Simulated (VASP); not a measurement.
A run of VASP 6.6.1 is set up as follows.

INCAR

```
SYSTEM = Li3MoN2
ALGO = Normal
EDIFF = 1E-6
ENCUT = 750
GGA = PE
GGA_COMPAT = .False.
ISIF = 2
ISMEAR = 0
ISPIN = 2
LASPH = .True.
LCHARG = .True.
LELF = .True.
LMAXMIX = 4
LORBIT = 11
LREAL = .False.
LVHAR = .True.
LWAVE = .False.
MAGMOM = 0 0 0 1 0 0
NBANDS = 30
NELM = 200
PREC = Accurate
SIGMA = 0.15
```

Contents of KPOINTS:

```
k-points
0
Gamma
  3 3 3
  0 0 0
```

The input POSCAR:

```
Li3MoN2
1.0
    3.1307561224      1.8075428900      2.6278361881
   -3.1307561224      1.8075428900      2.6278361881
    0.0000000000     -3.6150857801      2.6278361881
Li Mo N
3 1 2
Direct
    0.0000000000      0.5000000000      0.0000000000
    0.5000000000      0.0000000000      0.0000000000
    0.0000000000      0.0000000000      0.5000000000
    0.5000000000      0.5000000000      0.5000000000
    0.7391668166      0.7391668166      0.7391668166
    0.2608331834      0.2608331834      0.2608331834
```

Potentials or basis: VASP PAW PBE potentials, release 64 (Li_sv, Mo_sv, N).

Run with:

```console
$ cat potpaw_PBE.64/Li_sv/POTCAR potpaw_PBE.64/Mo_sv/POTCAR potpaw_PBE.64/N/POTCAR > POTCAR
$ mpirun -np 1 vasp_std > vasp.out
```

(1) What does it give for the net moment?

(2) Predict the site moments.

Answers

(1) 2.95 μB per cell.

(2) Li +0.00; Mo +2.19; N -0.03 μB.

Caveat: the k points lie up to 0.47 Å⁻¹ apart.

Timing: the PBE single point behind this (6 atoms in its input) needed 1.9 min of wall time on one MPI rank of Intel Xeon 8481C. The host was shared, so the time is rough.
